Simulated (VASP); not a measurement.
Set up this calculation in VASP 6.6.1, as the native input.

```
Task                   : electric field gradients
Functional             : PBE
Potentials or basis    : VASP PAW PBE potentials, release 64 (Ru_sv)
Cutoff                 : 420 eV
k mesh                 : 20 × 20 × 11
Occupations            : fermi-dirac, width 0.05 eV
Spin                   : no spin polarisation
Dipole correction      : no
Further INCAR settings : ALGO = Normal; EDIFF = 1e-08; NBANDS = 23
```

The structure of Ru lies in POSCAR:

```
Ru
1.0
    2.7058000000      0.0000000000      0.0000000000
   -1.3529000000      2.3432915376      0.0000000000
    0.0000000000      0.0000000000      4.2819000000
Ru
2
Direct
    0.3333333333      0.6666666667      0.2500000000
    0.6666666667      0.3333333333      0.7500000000
```

The input as run:

INCAR

```
SYSTEM = Ru
  ALGO = Normal
  EDIFF = 1E-8
  ENCUT = 420
  GGA = PE
  GGA_COMPAT = .FALSE.
  ISIF = 2
  ISMEAR = -1
  LASPH = .TRUE.
  LCHARG = .FALSE.
  LEFG = .TRUE.
  LREAL = .FALSE.
  LWAVE = .FALSE.
  NBANDS = 23
  NELM = 120
  PREC = Accurate
  SIGMA = 0.05
```

KPOINTS

```
k-points
0
G
  20 20 11
  0 0 0
```

Potentials or basis: VASP PAW PBE potentials, release 64 (Ru_sv).

Run with:

```console
$ cat potpaw_PBE.64/Ru_sv/POTCAR > POTCAR
$ mpirun -np 1 vasp_std > vasp.out
```

It gave:

- Pressure: 2.8 GPa
- Band gap on the k mesh: zero (bands 16 and 17 overlap by 3.24 eV)
- Largest electric field gradient by atom: Ru -14.7 V/Å²

Caveat: without QUAD_EFG the Cq values of the log hold for a quadrupole moment of 1 mb, not for the nuclei.

Run time: 88 s on 1 thread of Intel(R) Xeon(R) Platinum 8259CL CPU @ 2.50GHz (Skylake/Cascade Lake) (shared host), peak memory 0.2 GiB.
